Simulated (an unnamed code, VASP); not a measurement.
## BF in VASP and in the unnamed code

```
CELL_PARAMETERS angstrom
1.58971 -1.58994 0.03855
1.58971 1.58994 0.03855
-0.50030 0.00000 9.26335
ATOMIC_POSITIONS crystal
B 0.99028 0.50791 0.93261
B 0.50791 0.99028 0.43261
F 0.49820 0.48062 0.32109
F 0.48062 0.49820 0.82109
```

Change from the starting cell: species swapped into the CuO type (Cc, No. 9).

Alike in both runs: functional PBE; k mesh 6 × 6 × 4; occupations gaussian, width 0.1 eV; no spin polarisation.

The unnamed code relaxed the structure, and its values are those at the end. VASP's run is a single point on that final structure, the one shown.

|  | VASP | unnamed code |
| --- | --- | --- |
| version | VASP 6.6.1 | unnamed code |
| potentials or method | VASP PAW PBE potentials, release 64 (B_h, F_h) | scalar-relativistic, plane waves, PAW |
| plane-wave cutoff (eV) | 1350 | 420 |
| valence electrons in the cell | 20 | 20 |

|  | VASP | unnamed code | unnamed code less VASP |
| --- | --- | --- | --- |
| gap on the k mesh at the Fermi level (eV) | 0.80 | 0.80 | -0.002 |
| least direct gap on the mesh (eV) | 1.28 | 1.28 | -0.003 |
| pressure (GPa) | -0.3 | 0.1 | +0.33 |
| rms of the force components (eV/Å) | 0.009 | 0.001 | -0.0082 |

With one functional, cell and mesh, what is left measures potentials, basis and numerics.

The k mesh is coarse, so the values compare programs but aren't converged.

Run times:

|  | VASP | unnamed code |
| --- | --- | --- |
| wall time | not given | 122 s |
| run on | 1 core | 1 thread |
| processor | Intel Xeon 6975P-C (Granite Rapids) | Arm Neoverse V1 |
| launch command | `mpirun -np 1 vasp_std > vasp.out` | `dft run input.yaml --threads 1 --pin off --max-ram 2048MiB --backend cpu --events-out ev --progress --plain --runs-dir out` |

Each time is that of a single run on a shared host, so it is rough. The unnamed code's time covers its whole relaxation, of 40 steps. The unnamed code was a development build. These times show the scale of the cost.
